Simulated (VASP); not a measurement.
Write the native input for VASP 6.6.1 that does the following.

| Quantity | Value |
| --- | --- |
| Task | single point |
| Functional | PBE |
| Potentials or basis | VASP PAW PBE potentials, release 64 (Zn, Cd, Te) |
| Cutoff | 520 eV |
| k mesh | 4 × 4 × 4 |
| Occupations | gaussian, width 0.1 eV |
| Spin | no spin polarisation |
| Dipole correction | no |
| Further INCAR settings | ALGO = Normal; EDIFF = 1e-06; NBANDS = 36 |

The structure of Zn2CdTe3 lies in POSCAR:

```
Zn2CdTe3
1.0
   -2.7684945356      2.7684945356      5.4927904285
    2.7684945356     -2.7684945356      5.4927904285
    2.7684945356      2.7684945356     -5.4927904285
Zn Cd Te
2 1 3
Direct
    0.7492318889      0.7492318889      0.0000000000
    0.2507681111      0.2507681111      0.0000000000
    0.5000000000      0.5000000000      0.0000000000
    0.7500000000      0.2500000000      0.5000000000
    0.2500000000      0.7500000000      0.5000000000
    0.0000000000      0.0000000000      0.0000000000
```

The cell was generated, and may not be a known phase.

One way to write it, as run:

INCAR

```
PREC = Accurate ; ENCUT = 520
EDIFF = 1E-6 ; ISMEAR = 0
SIGMA = 0.1 ; LREAL = False
LASPH = True ; NELM = 100
ALGO = Normal ; ISIF = 2
LWAVE = False ; LCHARG = False
GGA = PE ; NBANDS = 36
```

KPOINTS

```
Automatic mesh
0
Gamma
  4 4 4
```

Potentials or basis: VASP PAW PBE potentials, release 64 (Zn, Cd, Te).

The run is started by

```sh
$ cat potpaw_PBE.64/Zn/POTCAR potpaw_PBE.64/Cd/POTCAR potpaw_PBE.64/Te/POTCAR > POTCAR
$ mpirun -np 1 vasp_std > vasp.out
```

Results of the run:

The pressure is 0.1 GPa and the largest force is 0.048 eV/Å. The band gap on the k mesh is zero (bands 27 and 28 overlap by 1.16 eV).

Caveat: spin-orbit coupling is left out, which moves the levels of the heavy elements.

It took 54 s on 1 thread of AMD EPYC 9R45 96-Core Processor (Zen 5), with other jobs on the host, peak memory 0.36 GiB.
